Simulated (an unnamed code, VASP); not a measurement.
# Two plane-wave programs on Al

Contents of POSCAR:

```
Al
1.0
    0.0000000000      2.0066394856      2.0066394856
    2.0066394856      0.0000000000      2.0066394856
    2.0066394856      2.0066394856      0.0000000000
Al
1
Direct
    0.0000000000      0.0000000000      0.0000000000
```

The input INCAR.step1:

```
ALGO = Normal
EDIFF = 1E-5
ENCUT = 520
GGA = PE
ISIF = 2
ISMEAR = 0
LASPH = True
LREAL = False
LWAVE = True
NBANDS = 8
NELM = 60
PREC = Accurate
SIGMA = 0.05
```

INCAR.step2

```
ALGO = Normal
EDIFF = 1E-7
ENCUT = 520
GGA = PE
HFSCREEN = 0.2079
ISIF = 2
ISMEAR = 0
ISTART = 1
LASPH = True
LCHARG = True
LELF = True
LHFCALC = True
LREAL = False
LVHAR = True
LWAVE = False
NBANDS = 8
NELM = 60
PREC = Accurate
PRECFOCK = Normal
SIGMA = 0.05
```

Contents of KPOINTS:

```
k-points
0
Gamma
  10 10 10
```

Input for the unnamed code:

```yaml
crystal:
  lattice:
    - [0.0, 2.0066394856, 2.0066394856]
    - [2.0066394856, 0.0, 2.0066394856]
    - [2.0066394856, 2.0066394856, 0.0]
  atoms:
    - { symbol: Al, position: [0.0, 0.0, 0.0] }
basis:
  ecutwfc: 600
  ecutrho_ratio: 5
kpoints:
  mp_grid: { grid: [10, 10, 10] }
  band_path:
    path:
      - [[0.0, 0.0, 0.0], [0.5, 0.0, 0.5], [0.625, 0.25, 0.625]]
      - [[0.375, 0.375, 0.75], [0.0, 0.0, 0.0], [0.5, 0.5, 0.5], [0.5, 0.25, 0.75], [0.5, 0.0, 0.5]]
    npoints: 4
hamiltonian:
  xc: hse06
scf:
  occupations: { method: gaussian, width: 0.05 }
output:
  forces: true
  stress: true
  eigenvalues: true
  populations: true
  dos: { projected: true, de: 0.02 }
  bader: false
```

Alike in both runs: task single point; functional HSE06; k mesh 10 × 10 × 10; occupations gaussian, width 0.05 eV; no spin polarisation.

|  | VASP | unnamed code |
| --- | --- | --- |
| version | VASP 6.6.1 | unnamed code |
| potentials or method | VASP PAW PBE potentials, release 64 (Al) | scalar-relativistic, plane waves, PAW |
| plane-wave cutoff (eV) | 520 | 600 |
| valence electrons in the cell | 3 | 3 |

|  | VASP | unnamed code | unnamed code less VASP |
| --- | --- | --- | --- |
| pressure (GPa) | 0.1 | 0.0 | -0.15 |

The unnamed code's warnings: filled band counts differ across k points, stress exchange threshold loose, stress scf threshold loose.
